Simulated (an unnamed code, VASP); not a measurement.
Two plane-wave programs on TiSi2

Contents of INCAR:

```
SYSTEM = TiSi2
PREC = Accurate
ENCUT = 600
EDIFF = 1E-7
ISMEAR = -1
SIGMA = 0.05
LREAL = .False.
LASPH = .True.
NELM = 150
ALGO = Fast
ISIF = 3
LWAVE = .False.
LCHARG = .False.
LMAXMIX = 4
LDAU = .True.
LDAUTYPE = 2
LDAUL = 2 -1
LDAUU = 2 0
LDAUJ = 0 0
LDAUPRINT = 1
GGA = PE
IBRION = 2
NSW = 60
EDIFFG = -0.01
```

The input KPOINTS:

```
regular mesh
0
Gamma
  12 12 12
  0 0 0
```

The input POSCAR:

```
TiSi2
1.0
   -1.4728720000      1.7121300000      4.2120830000
    1.4728720000     -1.7121300000      4.2120830000
    1.4728720000      1.7121300000     -4.2120830000
Ti Si
1 2
Direct
    0.0000000000      0.0000000000      0.0000000000
    0.6700780000      0.6700780000      0.0000000000
    0.3299220000      0.3299220000      0.0000000000
```

File input.yaml:

```yaml
crystal:
  lattice:
    - [-1.472872, 1.71213, 4.212083]
    - [1.472872, -1.71213, 4.212083]
    - [1.472872, 1.71213, -4.212083]
  atoms:
    - { symbol: Ti, position: [0.0, 0.0, 0.0] }
    - { symbol: Si, position: [0.670078, 0.670078, 0.0] }
    - { symbol: Si, position: [0.329922, 0.329922, 0.0] }
hamiltonian:
  xc: pbe
  pseudopotentials: { kind: paw }
  hubbard: { sites: [{ species: Ti, l: d, u_eff: 2.0 }] }
kpoints:
  mp_grid: { grid: [12, 12, 12] }
scf:
  occupations: { method: fermi_dirac, width: 0.05 }
output:
  forces: true
  stress: true
  eigenvalues: true
relax:
  f_tol: 0.01
  max_steps: 40
  cell: { stress_tol: 0.05 }
```

Alike in both runs: task relaxation of cell and atoms; functional PBE; k mesh 12 × 12 × 12; occupations fermi-dirac, width 0.05 eV; no spin polarisation; Hubbard terms Ti d U = 2.0 eV.

```csv
,VASP,unnamed code
version,VASP 6.6.1,unnamed code
potentials or method,"VASP PAW PBE potentials, release 64 (Ti_sv, Si)",unnamed-code PAW
plane-wave cutoff (eV),600,420
valence electrons in the cell,20,20
```

|  | VASP | unnamed code | unnamed code less VASP |
| --- | --- | --- | --- |
| gap on the k mesh at the Fermi level, each at its own relaxed structure (eV) | none | none | - |
| relaxed volume (Å³/atom) | 14.42 | 14.35 | -0.068 |
| relaxed length of the cell vector where the two differ most in proportion (Å) | 4.797 | 4.794 | -0.0029 |

The programs project onto different local orbitals, so the same U acts differently, and such runs can settle in different states. A gap of «none» marks a metal or a gap that the smearing closes.

Noted on the unnamed code's run: the plane-wave basis is chosen anew once the cell has moved, so the energies of steps on either side of that aren't comparable.

Run times:

|  | VASP | unnamed code |
| --- | --- | --- |
| wall time | not given | 23 s |
| run on | 1 core | 2 threads |
| processor | virtual AMD Turin | Arm Neoverse V2 |
| launch command | `mpirun -np 1 vasp_std > vasp.out` | `dft run input.yaml --threads 2 --pin off --max-ram 5632MiB --backend cpu --events-out ev --progress --plain --runs-dir out` |

Each time is that of a single run on a host shared with other jobs, which can slow it. The unnamed code's time covers its whole relaxation, of 4 steps. The unnamed code was a development build.
